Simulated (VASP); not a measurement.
Here is a VASP 6.6.1 calculation.

Contents of POSCAR:

```
CdS
1.0
    0.0000000000      2.9245786438      2.9245786438
    2.9245786438      0.0000000000      2.9245786438
    2.9245786438      2.9245786438      0.0000000000
Cd S
1 1
Direct
    0.0000000000      0.0000000000      0.0000000000
    0.7500000000      0.7500000000      0.7500000000
```

The input INCAR.step1:

```
SYSTEM = CdS
ALGO = Normal
EDIFF = 1E-5
ENCUT = 550
GGA = PE
GGA_COMPAT = .FALSE.
ISMEAR = 0
LASPH = .TRUE.
LCHARG = .FALSE.
LREAL = .FALSE.
LWAVE = .TRUE.
NBANDS = 16
NELM = 120
PREC = Accurate
SIGMA = 0.01
```

INCAR.step2

```
SYSTEM = CdS
ALGO = Normal
EDIFF = 1E-6
ENCUT = 550
GGA_COMPAT = .FALSE.
ISIF = 2
ISMEAR = 0
ISTART = 1
LASPH = .TRUE.
LCHARG = .TRUE.
LELF = .TRUE.
LMIXTAU = .TRUE.
LREAL = .FALSE.
LVHAR = .TRUE.
LWAVE = .FALSE.
METAGGA = R2SCAN
NBANDS = 16
NELM = 120
PREC = Accurate
SIGMA = 0.01
```

Contents of KPOINTS:

```
k-points
0
G
  8 8 8
  0 0 0
```

Potentials or basis: VASP PAW PBE potentials, release 64 (Cd, S).

Launch:

```console
$ cat potpaw_PBE.64/Cd/POTCAR potpaw_PBE.64/S/POTCAR > POTCAR
$ cp INCAR.step1 INCAR
$ mpirun -np 1 vasp_std > vasp.out
$ cp INCAR.step2 INCAR
$ mpirun -np 1 vasp_std > vasp.out
```

What does it give for the band gap on the k mesh?

1.57 eV.

Predict the pressure.

1.2 GPa.

Caveat: the PAW data sets were made with another functional, which shifts forces and pressure a little. r2SCAN opens gaps a little over a GGA but as a rule still falls short of measured ones.

Cost: the r2SCAN single point behind this (2 atoms in its input) took 62 s on one MPI rank of Intel Xeon (Emerald Rapids). The host was shared with other jobs.
